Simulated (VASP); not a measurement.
Here is a VASP 6.6.1 calculation.

INCAR

```
PREC = Accurate
ENCUT = 500
EDIFF = 1E-8
ISMEAR = -1
SIGMA = 0.15
LREAL = F
LASPH = T
NELM = 120
ALGO = Normal
ISIF = 3
LWAVE = F
LCHARG = F
GGA = CA
IBRION = 6
NFREE = 2
POTIM = 0.015
NSW = 1
GGA_COMPAT = F
```

KPOINTS

```
Automatic mesh
0
Gamma
  18 18 10
```

Contents of POSCAR:

```
Rh
1.0
    2.6526222542      0.0000000000      0.0000000000
   -1.3263111271      2.2972382588      0.0000000000
    0.0000000000      0.0000000000      4.2776539026
Rh
2
Direct
    0.6666666667      0.3333333333      0.7500000000
    0.3333333333      0.6666666667      0.2500000000
```

Potentials or basis: VASP PAW LDA potentials, release 64 (Rh_pv).

Run with:

```sh
$ cat potpaw_LDA.64/Rh_pv/POTCAR > POTCAR
$ mpirun -np 1 vasp_std > vasp.out
```

Question: What does it give for the Voigt bulk modulus?

Answer: 348 GPa.

Question: What does it give for the highest phonon frequency at Γ?

Answer: 274 cm⁻¹.

Phonon frequencies in cm⁻¹ (negative: imaginary):
```tsv
q point	frequencies
(0.000, 0.000, 0.000)	0 0 0 162 162 274
```

Note on the elastic constants: the cell is under a pressure of 8.0 GPa, the mean of the first three numbers on OUTCAR's first "in kB" line. By the convention of its IBRION = 6 tables, VASP leaves the pressure out of the nine constants of the upper-left block (C11, C12, …, C33). The slopes of stress against strain, which give the moduli and decide stability, include it. So 8.0 GPa was added to those nine, and the others, such as C44, are unchanged. That makes C11 563 GPa in place of 555, and the Voigt bulk modulus 348 GPa in place of 340.

Caveat: the cell is under stress, which shifts elastic constants.

Time and hardware: the LDA elastic-constant run behind this (2 atoms in its input) needed 53 min on one MPI rank of virtual AMD Turin. The host was shared with other jobs.
